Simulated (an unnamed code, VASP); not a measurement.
## Two plane-wave programs on La3Hf2O3

```
CELL_PARAMETERS angstrom
3.41987 1.97446 4.13212
-3.41987 1.97446 4.13212
0.00000 -3.94892 4.13212
ATOMIC_POSITIONS crystal
La 0.50000 0.50000 0.00000
La 0.00000 0.50000 0.50000
La 0.50000 0.00000 0.50000
Hf 0.11436 0.11436 0.11436
Hf 0.88564 0.88564 0.88564
O 0.00000 0.00000 0.50000
O 0.50000 0.00000 0.00000
O 0.00000 0.50000 0.00000
```

Alike in both runs: task relaxation of cell and atoms; functional PBE; k mesh 6 × 6 × 6; occupations gaussian, width 0.1 eV; no spin polarisation.

|  | VASP | unnamed code |
| --- | --- | --- |
| version | VASP 6.6.1 | unnamed code |
| potentials or method | VASP PAW PBE potentials, release 64 (La, Hf_pv, O) | scalar-relativistic, plane waves, PAW |
| plane-wave cutoff (eV) | 600 | 420 |
| valence electrons in the cell | 71 | 103 |

```csv
,VASP,unnamed code,unnamed code less VASP
"gap on the k mesh at the Fermi level, each at its own relaxed structure (eV)",none,none,-
relaxed volume (Å³/atom),20.79,20.93,+0.133
relaxed length of the cell vector where the two differ most in proportion (Å),5.704,5.716,+0.0123
```

A gap of «none» marks a metal or a gap that the smearing closes. VASP's potentials hold 71 valence electrons a cell and the unnamed code's 103, so a difference there can come from the potentials and not from the codes.

Spin-orbit coupling is off throughout.

How long it took:

- unnamed code: 40 s of wall time on 3 threads of an Arm Neoverse V2, started by `dft run input.yaml --threads 3 --pin off --max-ram 7680MiB --backend cpu --events-out ev --progress --plain --runs-dir out`.

Each run was timed once on a shared host, so it is rough. The unnamed code's time covers its whole relaxation, of 4 steps. The unnamed code was a development build. These times show the scale of the cost.
